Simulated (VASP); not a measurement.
# W (Im-3m) in VASP: single point with r2SCAN

Aim: the single point of W with r2SCAN.

Everything below comes from runs of VASP 6.6.1. Logs are shortened: lines on timing, memory, paths and dates and some standing lists are left out, and cuts for length are marked.

## Step 1: The cell of the first run

The structure is cubic, space group Im-3m (No. 229). Conventional cell: a = 3.170 Å, b = 3.170 Å, c = 3.170 Å, α = 90.00°, β = 90.00°, γ = 90.00°. W (site symmetry m-3m) has 14 W at 2.74 to 3.17 Å within 3.6 Å.

## Step 2: Single point, r2SCAN

Input file POSCAR:

```
W
1.0
   -1.5847881819      1.5847881819      1.5847881819
    1.5847881819     -1.5847881819      1.5847881819
    1.5847881819      1.5847881819     -1.5847881819
W
1
Direct
    0.0000000000      0.0000000000      0.0000000000
```

Input file INCAR.step1:

```
PREC = Accurate
ENCUT = 550
ISMEAR = 0
SIGMA = 0.1
LREAL = False
LASPH = True
NELM = 120
NBANDS = 13
GGA = PE
ALGO = Normal
EDIFF = 1E-5
LWAVE = True
LCHARG = False
GGA_COMPAT = False
```

Input file INCAR.step2:

```
PREC = Accurate
ENCUT = 550
EDIFF = 1E-6
ISMEAR = 0
SIGMA = 0.1
LREAL = False
LASPH = True
NELM = 120
ALGO = Normal
ISIF = 2
LWAVE = False
LCHARG = False
METAGGA = R2SCAN
LMIXTAU = True
NBANDS = 13
ISTART = 1
GGA_COMPAT = False
```

Input file KPOINTS:

```
Automatic mesh
0
Gamma
  8 8 8
```

Potentials or basis: VASP PAW PBE potentials, release 64 (W_sv).

Launch:

```
$ cat potpaw_PBE.64/W_sv/POTCAR > POTCAR
$ cp INCAR.step1 INCAR
$ mpirun -np 1 vasp_std > vasp.out
$ cp INCAR.step2 INCAR
$ mpirun -np 1 vasp_std > vasp.out
```

OUTCAR:

```text
PREC = Accurate
   ENCUT = 550
   EDIFF = 1E-6
   ISMEAR = 0
   LREAL = False
   LASPH = True
   NELM = 120
   ISIF = 2
   METAGGA = R2SCAN
   ISTART = 1

 ion  position               nearest neighbor table
   1  0.000  0.000  0.000-

  LATTYP: Found a body centered cubic cell.
 ALAT       =     3.1695763638

  Lattice vectors:

 A1 = (  -1.5847881819,   1.5847881819,   1.5847881819)
 A2 = (   1.5847881819,  -1.5847881819,   1.5847881819)
 A3 = (   1.5847881819,   1.5847881819,  -1.5847881819)

Analysis of symmetry for initial positions (statically):
=====================================================================
 Subroutine PRICEL returns:
 Original cell was already a primitive cell.

 Routine SETGRP: Setting up the symmetry group for a
 body centered cubic supercell.

 Subroutine GETGRP returns: Found 48 space group operations
 (whereof 48 operations were pure point group operations)
 out of a pool of 48 trial point group operations.

The static configuration has the point symmetry O_h .

Analysis of symmetry for dynamics (positions and initial velocities):
=====================================================================
 Subroutine PRICEL returns:
 Original cell was already a primitive cell.

 Routine SETGRP: Setting up the symmetry group for a
 body centered cubic supercell.

 Subroutine GETGRP returns: Found 48 space group operations
 (whereof 48 operations were pure point group operations)
 out of a pool of 48 trial point group operations.

The dynamic configuration has the point symmetry O_h .

 Subroutine INISYM returns: Found 48 space group operations
 (whereof 48 operations are pure point group operations),
 and found     1 'primitive' translations

----------------------------------------------------------------------------------------

                                     Primitive cell

  volume of cell :      15.9211

  direct lattice vectors                    reciprocal lattice vectors
    -1.584788182  1.584788182  1.584788182     0.000000000  0.315499576  0.315499576
     1.584788182 -1.584788182  1.584788182     0.315499576  0.000000000  0.315499576
     1.584788182  1.584788182 -1.584788182     0.315499576  0.315499576  0.000000000

  length of vectors
     2.744933650  2.744933650  2.744933650     0.446183780  0.446183780  0.446183780

  position of ions in fractional coordinates (direct lattice)
     0.000000000  0.000000000  0.000000000

  ion indices of the primitive-cell ions
   primitive index   ion index
                 1           1

----------------------------------------------------------------------------------------

 KPOINTS: Automatic mesh

Automatic generation of k-mesh.
 Grid dimensions read from file:
 generate k-points for:    8    8    8

 Generating k-lattice:

  Cartesian coordinates                     Fractional coordinates (reciprocal lattice)
     0.000000000  0.039437447  0.039437447     0.125000000  0.000000000  0.000000000
     0.039437447  0.000000000  0.039437447     0.000000000  0.125000000  0.000000000
     0.039437447  0.039437447  0.000000000     0.000000000  0.000000000  0.125000000

  Length of vectors
     0.055772972  0.055772972  0.055772972

  Shift w.r.t. Gamma in fractional coordinates (k-lattice)
     0.000000000  0.000000000  0.000000000

 Subroutine IBZKPT returns following result:
 ===========================================

 Found     29 irreducible k-points:

 Following reciprocal coordinates:
            Coordinates               Weight
  0.000000  0.000000  0.000000      1.000000
  0.125000  0.000000  0.000000     12.000000
  0.250000  0.000000  0.000000     12.000000
  0.375000  0.000000  0.000000     12.000000
  0.500000  0.000000  0.000000      6.000000
  0.125000  0.125000  0.000000     24.000000
[... 16 lines left out ...]
 -0.250000  0.250000  0.250000      6.000000
 -0.375000  0.375000  0.250000     24.000000
 [... further k-points ...]
   k-points           NKPTS =     29   k-points in BZ     NKDIM =     29   number of bands    NBANDS=     13
   number of dos      NEDOS =    301   number of ions     NIONS =      1
   total plane-waves  NPLWV =  13824
   dimension x,y,z NGX =    24 NGY =   24 NGZ =   24
   dimension x,y,z NGXF=    48 NGYF=   48 NGZF=   48
   ions per type =               1
   NGX,Y,Z   is equivalent  to a cutoff of  14.54, 14.54, 14.54 a.u.
   NGXF,Y,Z  is equivalent  to a cutoff of  29.07, 29.07, 29.07 a.u.
 SYSTEM =  unknown system
   PREC   = accura    normal or accurate (medium, high low for compatibility)
   ISTART =      1    job   : 0-new  1-cont  2-samecut
   ICHARG =      0    charge: 1-file 2-atom 10-const
   ISPIN  =      1    spin polarized calculation?
   LNONCOLLINEAR =      F non collinear calculations
   LSORBIT =      F    spin-orbit coupling
   LASPH  =      T    aspherical Exc in radial PAW
   ENCUT  =  550.0 eV  40.42 Ry    6.36 a.u.   5.25  5.25  5.25*2*pi/ulx,y,z
   NELM   =    120;   NELMIN=  2; NELMDL=  0     # of ELM steps
   EDIFF  = 0.1E-05   stopping-criterion for ELM
   LREAL  =      F    real-space projection
   EDIFFG = 0.1E-04   stopping-criterion for IOM
   NSW    =      0    number of steps for IOM
   IBRION =     -1    ionic relax: 0-MD 1-quasi-New 2-CG
   NFREE  =      0    steps in history (QN), initial steepest desc. (CG)
   ISIF   =      2    stress and relaxation
   ISYM   =      2    0-nonsym 1-usesym 2-fastsym
   POTIM  = 0.5000    time-step for ionic-motion
   TEBEG  =    0.0;   TEEND  =   0.0 temperature during run
   PSTRESS=    0.0 pullay stress
   NELECT =      14.0000    total number of electrons
   NUPDOWN=      -1.0000    fix difference up-down
   EMIN   =  10.00;   EMAX   =-10.00  energy-range for DOS
   EFERMI =   0.00;   METHOD = LEGACY
   ISMEAR =     0;   SIGMA  =   0.10  broadening in eV -4-tet -1-fermi 0-gaus
   EFERMI_NEDOS =   21; number of points for ismear=-14 and -15
   IALGO  =     38    algorithm
   IMIX   =      4    mixing-type and parameters
     AMIX     =   0.40;   BMIX     =  1.00
     AMIX_MAG =   1.60;   BMIX_MAG =  1.00
  volume/ion in A,a.u.               =      15.92       107.44
  Fermi-wavevector in a.u.,A,eV,Ry     =   1.568410  2.963865 33.469109  2.459910
  Thomas-Fermi vector in A             =   2.670445
   LORBIT       =      0    0 simple, 1 ext, 2 COOP (PROOUT), +10 PAW based schemes
   METAGGA = R2SCAN    functional components
   LHFCALC =     F    Hartree Fock is set to
   AEXX    =    0.0000 exact exchange contribution
   IVDW    =     0    specifies the selected vdW correction
   LEPSILON=     F    determine dielectric tensor
   LRPA    =     F    only Hartree local field effects (RPA)
 non-spin polarized calculation
 Gauss-broadening in eV      SIGMA  =   0.10
  energy-cutoff  :      550.00
  volume of cell :       15.92
 maximum number of plane-waves:       476
 NGX is ok and might be reduce to    24

 number of electron      14.0000002 magnetization

 Free energy of the ion-electron system (eV)
  ---------------------------------------------------
  ext. energy  EPLUGINS =         0.00000000
  ---------------------------------------------------
  free energy    TOTEN  =       -51.35779870 eV

  energy without entropy =      -51.35779866  energy(sigma->0) =      -51.35779868

 E-fermi :  11.0349     XC(G=0): -14.9284

 val. band max:       10.7006824128   @ k =   0.1250   0.0000   0.0000
 cond. band min:      11.3804223106   @ k =  -0.2500   0.2500   0.1250
 fundamental gap:      0.6797398978
 Fermi energy:        11.0348999925

 k-point     1 :       0.0000    0.0000    0.0000
  band No.  band energies     occupation
      1     -64.8839      2.00000
      2     -27.7509      2.00000
      3     -27.7509      2.00000
      4     -27.7509      2.00000
      5       1.1233      2.00000
      6       9.9529      2.00000
      7       9.9529      2.00000
      8       9.9529      2.00000
      9      13.7928      0.00000
     10      13.7928      0.00000
     11      26.4729      0.00000
     12      26.4729      0.00000
     13      26.4729      0.00000

 k-point     2 :       0.1250    0.0000    0.0000
  band No.  band energies     occupation
      1     -64.8624      2.00000
      2     -27.9637      2.00000
      3     -27.8171      2.00000
      4     -27.7520      2.00000
      5       1.8820      2.00000
      6       9.5044      2.00000
      7       9.7961      2.00000
      8      10.7007      2.00000
      9      13.2131      0.00000
     10      13.8025      0.00000
     11      27.0275      0.00000
     12      27.7753      0.00000
     13      28.0826      0.00000

 k-point     3 :       0.2500    0.0000    0.0000
  band No.  band energies     occupation
      1     -64.8100      2.00000
      2     -28.4554      2.00000
      3     -27.9739      2.00000
      4     -27.7546      2.00000
      5       3.6451      2.00000
      6       8.5736      2.00000
      7       9.2919      2.00000
      8      12.8074      0.00000
      9      13.0748      0.00000
     10      13.9708      0.00000
     11      26.6821      0.00000
     12      28.4436      0.00000
     13      31.2074      0.00000
[... 305 lines left out ...]
 k-point    23 :      -0.2500    0.2500    0.2500
  band No.  band energies     occupation
      1     -64.7455      2.00000
      2     -28.4807      2.00000
      3     -28.2155      2.00000
      4     -28.2155      2.00000
      5       5.7415      2.00000
      6       8.4398      2.00000
      7      10.6422      2.00000
      8      10.6422      2.00000
      9      12.6351      0.00000
     10      15.0369      0.00000
     11      26.5215      0.00000
     12      31.3905      0.00000
     13      31.3905      0.00000

 k-point    24 :      -0.3750    0.3750    0.2500
  band No.  band energies     occupation
      1     -64.6997      2.00000
      2     -28.7619      2.00000
      3     -28.3806      2.00000
      4     -28.2556      2.00000
      5       6.5109      2.00000
      6       7.3293      2.00000
      7      10.6496      2.00000
      8      11.5159      0.00000
      9      15.0670      0.00000
     10      15.8765      0.00000
     11      25.5024      0.00000
     12      28.0036      0.00000
     13      29.2833      0.00000

 [... further k-points ...]
[... 5 lines left out ...]
  --------------------------------------------------------------------------------------
  -------------------------------------------------------------------------------------
  Total        0.1191528      0.1191528      0.1191528     -0.0000000      0.0000000     -0.0000000
  in kB       11.9906077     11.9906077     11.9906077     -0.0000000      0.0000000     -0.0000000
  external PRESSURE =      11.9906077 kB  Pullay stress =       0.0000000 kB

 VOLUME and BASIS-vectors are now :
 -----------------------------------------------------------------------------
  energy-cutoff  :      550.00
  volume of cell :       15.92
      direct lattice vectors                 reciprocal lattice vectors
    -1.584788182  1.584788182  1.584788182     0.000000000  0.315499576  0.315499576
     1.584788182 -1.584788182  1.584788182     0.315499576  0.000000000  0.315499576
     1.584788182  1.584788182 -1.584788182     0.315499576  0.315499576  0.000000000

 POSITION                                       TOTAL-FORCE (eV/Angst)
 -----------------------------------------------------------------------------------
      0.00000      0.00000      0.00000         0.000000     -0.000000      0.000000
 -----------------------------------------------------------------------------------
    total drift:                               -0.000000      0.000000      0.000000

  FREE ENERGIE OF THE ION-ELECTRON SYSTEM (eV)
  ---------------------------------------------------
  free  energy   TOTEN  =       -51.3577986978 eV

  energy  without entropy=      -51.3577986561  energy(sigma->0) =      -51.35779868
```

Run time: 29 s. Hardware: 1 thread of Intel Xeon 8481C, shared host; peak memory 0.15 GiB.

What came out:

* Free energy: -51.3578 eV
* Pressure: 1.2 GPa
* Band gap on the k mesh: zero (bands 7 and 8 overlap by 6.58 eV)

Caveat: the PAW data sets were made with another functional, which shifts forces and pressure a little; spin-orbit coupling is left out, which moves the levels of the heavy elements.

The gap in the log of VASP goes by the Fermi energy; the results here count the filled bands.